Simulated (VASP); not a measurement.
# Li in VASP: further runs

Li is run at these levels: PBEsol; tasks: single point.

Program: VASP 6.6.1. These are calculated values, not measurements. Logs are shortened: lines on timing, memory, paths and dates and some standing lists are left out, and cuts for length are marked.

### 1 The cell of the first run

The typed cell holds 4 atoms: a = 3.320 Å, b = 3.221 Å, c = 10.756 Å, α = 90.00°, β = 90.00°, γ = 90.00°.

### 2 Single point, PBEsol

File INCAR:

```
PREC     = Accurate       # precision mode
ENCUT    = 520            # plane-wave cutoff, eV
EDIFF    = 1E-6           # SCF threshold, eV
ISMEAR   = 0              # smearing method
SIGMA    = 0.1            # smearing width, eV
LREAL    = False          # projectors in reciprocal space
LASPH    = True           # aspherical terms in the spheres
NELM     = 60             # most SCF steps
ALGO     = Fast           # electronic algorithm
ISIF     = 2              # what is computed and relaxed
LWAVE    = False          # write WAVECAR
LCHARG   = False          # write CHGCAR
GGA      = PS             # functional
NBANDS   = 14             # bands
```

File KPOINTS:

```
regular mesh
0
Gamma
  6 6 2
```

File POSCAR:

```
Li
1.0
    3.3200634151      0.0000000000      0.0000000000
    0.0000000000      3.2214739201      0.0000000000
    0.0000000000      0.0000000000     10.7562626449
Li
4
Direct
    0.2503903352      0.2500000000      0.8813886888
    0.2496096648      0.7500000000      0.3813886888
    0.7503903352      0.2500000000      0.6186113112
    0.7496096648      0.7500000000      0.1186113112
```

Potentials or basis: VASP PAW PBE potentials, release 64 (Li_sv).

Started as:

```bash
$ cat potpaw_PBE.64/Li_sv/POTCAR > POTCAR
$ mpirun -np 1 vasp_std > vasp.out
```

OUTCAR:

```text
PREC = Accurate
   ENCUT = 520
   EDIFF = 1E-6
   ISMEAR = 0
   LREAL = False
   LASPH = True
   NELM = 60
   ISIF = 2
   GGA = PS

 ion  position               nearest neighbor table
   1  0.250  0.250  0.881-
   2  0.250  0.750  0.381-
   3  0.750  0.250  0.619-
   4  0.750  0.750  0.119-

  LATTYP: Found a simple orthorhombic cell.
 ALAT       =     3.2214739201
 B/A-ratio  =     1.0306038470
 C/A-ratio  =     3.3389258804

  Lattice vectors:

 A1 = (   0.0000000000,  -3.2214739201,   0.0000000000)
 A2 = (   3.3200634151,   0.0000000000,   0.0000000000)
 A3 = (   0.0000000000,   0.0000000000,  10.7562626449)

Analysis of symmetry for initial positions (statically):
=====================================================================
 Subroutine PRICEL returns:
 Original cell was already a primitive cell.

 Routine SETGRP: Setting up the symmetry group for a
 simple orthorhombic supercell.

 Subroutine GETGRP returns: Found  8 space group operations
 (whereof  2 operations were pure point group operations)
 out of a pool of  8 trial point group operations.

The static configuration has the point symmetry S_2 .
 The point group associated with its full space group is D_2h.

Analysis of symmetry for dynamics (positions and initial velocities):
=====================================================================
 Subroutine PRICEL returns:
 Original cell was already a primitive cell.

 Routine SETGRP: Setting up the symmetry group for a
 simple orthorhombic supercell.

 Subroutine GETGRP returns: Found  8 space group operations
 (whereof  2 operations were pure point group operations)
 out of a pool of  8 trial point group operations.

The dynamic configuration has the point symmetry S_2 .
 The point group associated with its full space group is D_2h.

 Subroutine INISYM returns: Found  8 space group operations
 (whereof  2 operations are pure point group operations),
 and found     1 'primitive' translations

----------------------------------------------------------------------------------------

                                     Primitive cell

  volume of cell :     115.0436

  direct lattice vectors                    reciprocal lattice vectors
[... 101 lines left out ...]
   PSTRESS=    0.0 pullay stress
   NELECT =      12.0000    total number of electrons
   NUPDOWN=      -1.0000    fix difference up-down
   EMIN   =  10.00;   EMAX   =-10.00  energy-range for DOS
   EFERMI =   0.00;   METHOD = LEGACY
   ISMEAR =     0;   SIGMA  =   0.10  broadening in eV -4-tet -1-fermi 0-gaus
   EFERMI_NEDOS =   21; number of points for ismear=-14 and -15
   IALGO  =     68    algorithm
   IMIX   =      4    mixing-type and parameters
     AMIX     =   0.40;   BMIX     =  1.00
     AMIX_MAG =   1.60;   BMIX_MAG =  1.00
  volume/ion in A,a.u.               =      28.76       194.09
  Fermi-wavevector in a.u.,A,eV,Ry     =   0.770633  1.456286  8.080170  0.593876
  Thomas-Fermi vector in A             =   1.871879
   LORBIT       =      0    0 simple, 1 ext, 2 COOP (PROOUT), +10 PAW based schemes
   GGA     = PS    functional components
   LHFCALC =     F    Hartree Fock is set to
   AEXX    =    0.0000 exact exchange contribution
   IVDW    =     0    specifies the selected vdW correction
   LEPSILON=     F    determine dielectric tensor
   LRPA    =     F    only Hartree local field effects (RPA)
 non-spin polarized calculation
 RMM-DIIS sequential band-by-band and
 Gauss-broadening in eV      SIGMA  =   0.10
  energy-cutoff  :      520.00
  volume of cell :      115.04
 maximum number of plane-waves:      3132
 NGX is ok and might be reduce to    28
   NGX = 13   NGY = 11   NGZ = 39

 number of electron      11.9999979 magnetization

 Free energy of the ion-electron system (eV)
  ---------------------------------------------------
  ext. energy  EPLUGINS =         0.00000000
  ---------------------------------------------------
  free energy    TOTEN  =        -7.36482822 eV

  energy without entropy =       -7.35389463  energy(sigma->0) =       -7.35936143

 E-fermi :  -0.2716     XC(G=0):  -6.2163

 val. band max:       -0.3085461480   @ k =   0.1667   0.1667   0.5000
 cond. band min:      -0.2201687694   @ k =   0.5000   0.1667   0.0000
 fundamental gap:      0.0883773786
 Fermi energy:        -0.2716018426

 k-point     1 :       0.0000    0.0000    0.0000
  band No.  band energies     occupation
      1     -46.8049      2.00000
      2     -46.8022      2.00000
      3     -46.8020      2.00000
      4     -46.7993      2.00000
      5      -3.2873      2.00000
      6      -2.3131      2.00000
      7      -2.1633      2.00000
      8       0.1796      0.00000
      9       2.2219      0.00000
     10       6.6586      0.00000
     11       7.0420      0.00000
     12       7.2301      0.00000
     13       7.9953      0.00000
     14       8.2532      0.00000
[... 377 lines left out ...]
      1     -46.7990      2.00000
      2     -46.7990      2.00000
      3     -46.7990      2.00000
      4     -46.7990      2.00000
      5      -0.0456      0.00139
      6      -0.0456      0.00139
      7      -0.0441      0.00130
      8      -0.0441      0.00130
      9       2.6710      0.00000
     10       2.6710      0.00000
     11       2.6741      0.00000
     12       2.6741      0.00000
     13       6.6819      0.00000
     14       6.6845      0.00000

 [... further k-points ...]

------------------------ aborting loop because EDIFF is reached ----------------------------------------

  FORCE on cell =-STRESS in cart. coord.  units (eV):
  Direction    XX          YY          ZZ          XY          YZ          ZX
  --------------------------------------------------------------------------------------
  -------------------------------------------------------------------------------------
  Total       -1.9259093     -2.2376191     -1.4004123      0.0000000      0.0000000      0.0000000
  in kB      -26.8215588    -31.1626477    -19.5031204      0.0000000      0.0000000      0.0000000
  external PRESSURE =     -25.8291090 kB  Pullay stress =       0.0000000 kB

 VOLUME and BASIS-vectors are now :
 -----------------------------------------------------------------------------
  energy-cutoff  :      520.00
  volume of cell :      115.04
      direct lattice vectors                 reciprocal lattice vectors
     3.320063415  0.000000000  0.000000000     0.301199066  0.000000000  0.000000000
     0.000000000  3.221473920  0.000000000     0.000000000  0.310416916  0.000000000
     0.000000000  0.000000000 10.756262645     0.000000000  0.000000000  0.092969095

 POSITION                                       TOTAL-FORCE (eV/Angst)
 -----------------------------------------------------------------------------------
      0.83131      0.80537      9.48045        -0.000473     -0.000000      0.023919
      0.82872      2.41611      4.10232         0.000473      0.000000      0.023919
      2.49134      0.80537      6.65395        -0.000473     -0.000000     -0.023919
      2.48875      2.41611      1.27581         0.000473      0.000000     -0.023919
 -----------------------------------------------------------------------------------
    total drift:                                0.000000      0.000000     -0.000000

  FREE ENERGIE OF THE ION-ELECTRON SYSTEM (eV)
  ---------------------------------------------------
  free  energy   TOTEN  =        -7.3648282242 eV

  energy  without entropy=       -7.3538946278  energy(sigma->0) =       -7.35936143
```

stdout:

```text
POSCAR found type information on POSCAR Li
 POSCAR found :  1 types and       4 ions
 scaLAPACK will be used
 -----------------------------------------------------------------------------
|                                                                             |
|                                                                             |
|     You enforced a specific xc type in the INCAR file but a different       |
|     I HOPE YOU KNOW WHAT YOU ARE DOING!                                     |
|                                                                             |
 -----------------------------------------------------------------------------

 LDA part: xc-table for (Slater+PW92), standard interpolation
 POSCAR, INCAR and KPOINTS ok, starting setup
 FFT: planning ... GRIDC
 FFT: planning ... GRID_SOFT
 FFT: planning ... GRID
 WAVECAR not read
 entering main loop
WARNING in EDDRMM: call to ZHEGV failed, returncode =   8  4     12
```

It took 52 s on 1 thread of Oxide Virtual Turin-like, shared host; peak memory 0.18 GiB.

Results:

```
Free energy            : -7.3648 eV
Largest force          : 0.024 eV/Å
Band gap on the k mesh : zero (bands 6 and 7 overlap by 4.15 eV)
```

Forces on the atoms (eV/Å):
```
Li   0.000  0.000  0.024
Li   0.000  0.000  0.024
Li   0.000  0.000 -0.024
Li   0.000  0.000 -0.024
```

Levels at points of the mesh, in eV from the Fermi level:
| k point | band 3 | band 4 | band 5 | band 6 | band 7 | band 8 | band 9 | band 10 |
| --- | --- | --- | --- | --- | --- | --- | --- | --- |
| (0.00, 0.00, 0.00) | -46.53 | -46.53 | -3.02 | -2.04 | -1.89 | 0.45 | 2.49 | 6.93 |
| (0.50, 0.00, 0.00) | -46.53 | -46.53 | -0.29 | -0.29 | 0.10 | 0.10 | 1.98 | 1.98 |
| (0.00, 0.50, 0.00) | -46.53 | -46.53 | -0.25 | -0.25 | 0.82 | 0.82 | 1.46 | 1.46 |
| (0.50, 0.50, 0.00) | -46.53 | -46.53 | 2.26 | 2.26 | 2.26 | 2.26 | 3.72 | 3.72 |
| (0.00, 0.00, 0.50) | -46.53 | -46.53 | -2.75 | -2.75 | -0.69 | -0.69 | 4.21 | 4.21 |
| (0.50, 0.00, 0.50) | -46.53 | -46.53 | -0.13 | -0.13 | -0.13 | -0.13 | 2.68 | 2.68 |
| (0.00, 0.50, 0.50) | -46.53 | -46.53 | -0.22 | -0.22 | 0.62 | 0.62 | 1.83 | 1.83 |
| (0.50, 0.50, 0.50) | -46.53 | -46.53 | 2.26 | 2.26 | 2.26 | 2.26 | 3.76 | 3.76 |

Caveat: the cutoff is under 1.25 times the usual one of these potentials, so pressure, stress and relaxed cells hold a basis-set (Pulay) error; the PAW data sets were made with another functional, which shifts forces and pressure a little.

[end of part 1 of 2]

The gap in the log of VASP goes by the Fermi energy; the results here count the filled bands.